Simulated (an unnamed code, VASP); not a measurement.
Two plane-wave programs on Ge5F

```xyz
6
Lattice="0.0000 3.8452 3.8452 3.8452 0.0000 3.8452 3.8452 3.8452 0.0000" Properties=species:S:1:pos:R:3 pbc="T T T"
Ge    5.7679    5.7679    5.7679
Ge    4.8100    4.8100    2.8805
Ge    4.8100    2.8805    4.8100
Ge    2.8805    2.8805    2.8805
Ge    2.8805    4.8100    4.8100
F     0.0000    0.0000    0.0000
```

Change from the starting cell: species swapped into the ZrCu5 type (F-43m, No. 216).

Alike in both runs: functional PBE; k mesh 4 × 4 × 4; occupations gaussian, width 0.1 eV; no spin polarisation.

The unnamed code relaxed the structure, and its values are those at the end. VASP's run is a single point on that final structure, the one shown.

|  | VASP | unnamed code |
| --- | --- | --- |
| version | VASP 6.6.1 | unnamed code |
| potentials or method | VASP PAW PBE potentials, release 64 (Ge_d, F) | scalar-relativistic, plane waves, PAW |
| plane-wave cutoff (eV) | 520 | 420 |
| valence electrons in the cell | 77 | 77 |

The unnamed code gave:

- gap on the k mesh at the Fermi level (eV): none
- pressure (GPa): 0.1

Q: Which values does VASP return?

A: gap on the k mesh at the Fermi level (eV): none; pressure (GPa): 0.0.

A gap of «none» marks a metal or a gap that the smearing closes. The functional is the same, so the differences come from potentials, cutoffs and numerics.

How long it took:

|  | unnamed code | VASP |
| --- | --- | --- |
| wall time | 11 s | not given |
| run on | 1 thread | 1 core |
| processor | Intel Xeon Platinum 8488C (Sapphire Rapids) | Intel Xeon 6975P-C (Granite Rapids) |
| launch command | `dft run input.yaml --threads 1 --pin off --max-ram 2560MiB --backend cpu --events-out ev --progress --plain --runs-dir out` | `mpirun -np 1 vasp_std > vasp.out` |

Each run was timed once on a host shared with other jobs, which can slow it. The unnamed code's time covers its whole relaxation, of 4 steps. The unnamed code was a development build. These times show the scale of the cost.
